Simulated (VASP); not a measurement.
Wanted: the native input for a VASP 6.6.1 run.

```
Task                   : single point
Functional             : PBE
Potentials or basis    : VASP PAW PBE potentials, release 64 (Sn_d, P)
Cutoff                 : 500 eV
k mesh                 : 4 × 4 × 4
Occupations            : gaussian, width 0.2 eV
Spin                   : no spin polarisation
Dipole correction      : no
Further INCAR settings : ALGO = Normal; EDIFF = 1e-06; NBANDS = 25
```

The structure of SnP4 lies in POSCAR:

```
SnP4
1.0
   -3.0338661150      3.0338661150      3.0338661150
    3.0338661150     -3.0338661150      3.0338661150
    3.0338661150      3.0338661150     -3.0338661150
Sn P
1 4
Direct
    0.0000000000      0.0000000000      0.0000000000
    0.5000000000      0.5000000000      0.5000000000
    0.0000000000      0.0000000000      0.5000000000
    0.0000000000      0.5000000000      0.0000000000
    0.5000000000      0.0000000000      0.0000000000
```

The cell was generated, and may not be a known phase.

The input as run:

INCAR

```
PREC = Accurate ; ENCUT = 500
EDIFF = 1E-6 ; ISMEAR = 0
SIGMA = 0.2 ; LREAL = F
LASPH = T ; NELM = 120
ALGO = Normal ; ISIF = 2
LWAVE = F ; LCHARG = F
GGA = PE ; NBANDS = 25
GGA_COMPAT = F
```

KPOINTS

```
Automatic mesh
0
Gamma
  4 4 4
```

Potentials or basis: VASP PAW PBE potentials, release 64 (Sn_d, P).

Command:

```console
$ cat potpaw_PBE.64/Sn_d/POTCAR potpaw_PBE.64/P/POTCAR > POTCAR
$ mpirun -np 1 vasp_std > vasp.out
```

It gave:

```
Pressure               : -0.2 GPa
Band gap on the k mesh : zero (bands 17 and 18 overlap by 2.82 eV)
```

Caveat: the k points lie up to 0.37 Å⁻¹ apart, too coarse for converged energies and pressures of a metal; spin-orbit coupling is left out, which moves the levels of the heavy elements.

It used 32 s of CPU time on 1 thread of Intel Xeon 8481C (shared host).
